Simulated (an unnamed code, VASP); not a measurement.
## Two plane-wave programs on HBr

File INCAR:

```
SYSTEM = HBr
  PREC = Accurate
  ENCUT = 500
  EDIFF = 1E-6
  ISMEAR = 0
  SIGMA = 0.01
  LREAL = .False.
  LASPH = .True.
  NELM = 120
  ALGO = Normal
  ISIF = 2
  LWAVE = .False.
  LCHARG = .False.
  GGA = PS
  NBANDS = 16
  GGA_COMPAT = .False.
```

File KPOINTS:

```
regular mesh
0
Gamma
  4 4 4
  0 0 0
```

The input POSCAR:

```
HBr
1.0
    3.0600000000     -2.7200000000      0.0000000000
    3.0600000000      2.7200000000      0.0000000000
    0.0000000000      0.0000000000      5.6140000000
H Br
2 2
Direct
    0.9250000000      0.0750000000      0.1790000000
    0.0750000000      0.9250000000      0.6790000000
    0.7500000000      0.2500000000      0.0000000000
    0.2500000000      0.7500000000      0.5000000000
```

Input for the unnamed code:

```yaml
crystal:
  lattice:
    - [3.06, -2.72, 0.0]
    - [3.06, 2.72, 0.0]
    - [0.0, 0.0, 5.614]
  atoms:
    - { symbol: H, position: [0.925, 0.075, 0.179] }
    - { symbol: H, position: [0.075, 0.925, 0.679] }
    - { symbol: Br, position: [0.75, 0.25, 0.0] }
    - { symbol: Br, position: [0.25, 0.75, 0.5] }
kpoints:
  mp_grid:
    grid: [4, 4, 4]
hamiltonian:
  xc: pbesol
scf:
  occupations:
    method: fixed
output:
  eigenvalues: true
```

Alike in both runs: task single point; functional PBEsol; k mesh 4 × 4 × 4; no spin polarisation.

```csv
,VASP,unnamed code
version,VASP 6.6.1,unnamed code
potentials or method,"VASP PAW PBE potentials, release 64 (H, Br), cutoff 500 eV","plane waves, PAW"
occupations,"gaussian, width 0.01 eV",fixed
valence electrons in the cell,16,16
```

```tsv
	VASP	unnamed code	unnamed code less VASP
gap on the k mesh at the Fermi level (eV)	4.62	4.62	+0.005
```

VASP's potentials were made for PBE, not for PBEsol.
